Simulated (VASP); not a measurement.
Write the native input for VASP 6.6.1 that does the following.

* Task: single point
* Functional: PBE
* Potentials or basis: VASP PAW PBE potentials, release 64 (Cr_pv, Cd)
* Cutoff: 520 eV
* k mesh: 12 × 12 × 12
* Occupations: gaussian, width 0.1 eV
* Spin: no spin polarisation
* Dipole correction: no
* Further INCAR settings: ALGO = Fast; EDIFF = 1e-06; NBANDS = 32

The structure of Cr3Cd lies in POSCAR:

```
Cr3Cd
1.0
    3.7832837697      0.0000000000      0.0000000000
    0.0000000000      3.7832837697      0.0000000000
    0.0000000000      0.0000000000      3.7832837697
Cr Cd
3 1
Direct
    0.0000000000      0.5000000000      0.5000000000
    0.5000000000      0.0000000000      0.5000000000
    0.5000000000      0.5000000000      0.0000000000
    0.0000000000      0.0000000000      0.0000000000
```

These files were run (other wordings do the same):

INCAR

```
SYSTEM = Cr3Cd
PREC = Accurate
ENCUT = 520
EDIFF = 1E-6
ISMEAR = 0
SIGMA = 0.1
LREAL = .FALSE.
LASPH = .TRUE.
NELM = 80
ALGO = Fast
ISIF = 2
LWAVE = .FALSE.
LCHARG = .FALSE.
GGA = PE
NBANDS = 32
```

KPOINTS

```
regular mesh
0
G
  12 12 12
  0 0 0
```

Potentials or basis: VASP PAW PBE potentials, release 64 (Cr_pv, Cd).

Run with:

```console
$ cat potpaw_PBE.64/Cr_pv/POTCAR potpaw_PBE.64/Cd/POTCAR > POTCAR
$ mpirun -np 1 vasp_std > vasp.out
```

It gave:

```
Pressure               : 0.6 GPa
Band gap on the k mesh : zero (bands 24 and 25 overlap by 1.18 eV)
```

Caveat: the run has no spin polarisation.

It took 3.1 min on 1 thread of Oxide Virtual Turin-like Processor, on a shared host, peak memory 0.21 GiB.
